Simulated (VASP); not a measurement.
Here is a VASP 6.6.1 calculation.

File INCAR:

```
PREC     = Accurate       # precision mode
ENCUT    = 500            # plane-wave cutoff, eV
EDIFF    = 1E-6           # SCF threshold, eV
ISMEAR   = 0              # smearing method
SIGMA    = 0.1            # smearing width, eV
LREAL    = False          # projectors in reciprocal space
LASPH    = True           # aspherical terms in the spheres
NELM     = 120            # most SCF steps
ALGO     = Normal         # electronic algorithm
ISIF     = 2              # what is computed and relaxed
LWAVE    = False          # write WAVECAR
LCHARG   = True           # write CHGCAR
GGA      = PE             # functional
LELF     = True           # ELF
LVHAR    = True         
NBANDS   = 16             # bands
GGA_COMPAT= False
```

Contents of KPOINTS:

```
regular mesh
0
Gamma
  12 12 12
```

File POSCAR:

```
GaSb
1.0
    0.0000000000      3.1071657090      3.1071657090
    3.1071657090      0.0000000000      3.1071657090
    3.1071657090      3.1071657090      0.0000000000
Ga Sb
1 1
Direct
    0.0000000000      0.0000000000      0.0000000000
    0.2500000000      0.2500000000      0.2500000000
```

Potentials or basis: VASP PAW PBE potentials, release 64 (Ga_d, Sb).

Command:

```bash
$ cat potpaw_PBE.64/Ga_d/POTCAR potpaw_PBE.64/Sb/POTCAR > POTCAR
$ mpirun -np 1 vasp_std > vasp.out
```

Question: Predict the band gap on the k mesh.

Answer: Zero (filled and empty bands touch).

Question: Predict the pressure.

Answer: 0.1 GPa.

Caveat: semilocal functionals underestimate gaps, and a narrow one can read as zero; spin-orbit coupling is left out, which moves the levels of the heavy elements.

Cost: the PBE single point behind this (2 atoms in its input) needed 59 s of wall time on one MPI rank of Intel Xeon 8481C. The host was shared with other jobs.
